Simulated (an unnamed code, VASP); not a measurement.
Au: VASP beside the unnamed code

```
Au
1.0
     2.24167   -3.79922    0.00000
     2.24167    3.79922    0.00000
     0.00000    0.00000    4.48931
Au
4
Cartesian
  2.2417 2.6405 0.3524
  2.2417 -1.1588 1.8922
  2.2417 -2.6405 4.1369
  2.2417 1.1588 2.5971
```

Alike in both runs: task single point; functional PBEsol; k mesh 6 × 6 × 4; occupations gaussian, width 0.1 eV; no spin polarisation.

```csv
,VASP,unnamed code
version,VASP 6.6.1,unnamed code
potentials or method,"VASP PAW PBE potentials, release 64 (Au)","scalar-relativistic, plane waves, PAW"
plane-wave cutoff (eV),520,420
valence electrons in the cell,44,76
```

VASP gave:

```
gap on the k mesh at the Fermi level (eV)                     : none
pressure (GPa)                                                : 14.3
traceless stress, the component that is largest in VASP (GPa) : 13.14
rms of the force components (eV/Å)                            : 1.181
```

Q: What did the unnamed code give for the same quantities?

A: gap on the k mesh at the Fermi level (eV): none; pressure (GPa): 14.6; traceless stress, the component that is largest in VASP (GPa): 13.21; rms of the force components (eV/Å): 1.186.

VASP's potentials were made for PBE, not for PBEsol. Atom by atom the forces differ by 0.005 eV/Å (rms over components). A gap of «none» marks a metal or a gap that the smearing closes. The functional is the same, so the differences come from potentials, cutoffs and numerics. VASP's potentials hold 44 valence electrons a cell and the unnamed code's 76, so a difference there can come from the potentials and not from the codes.

Spin-orbit coupling is off throughout.
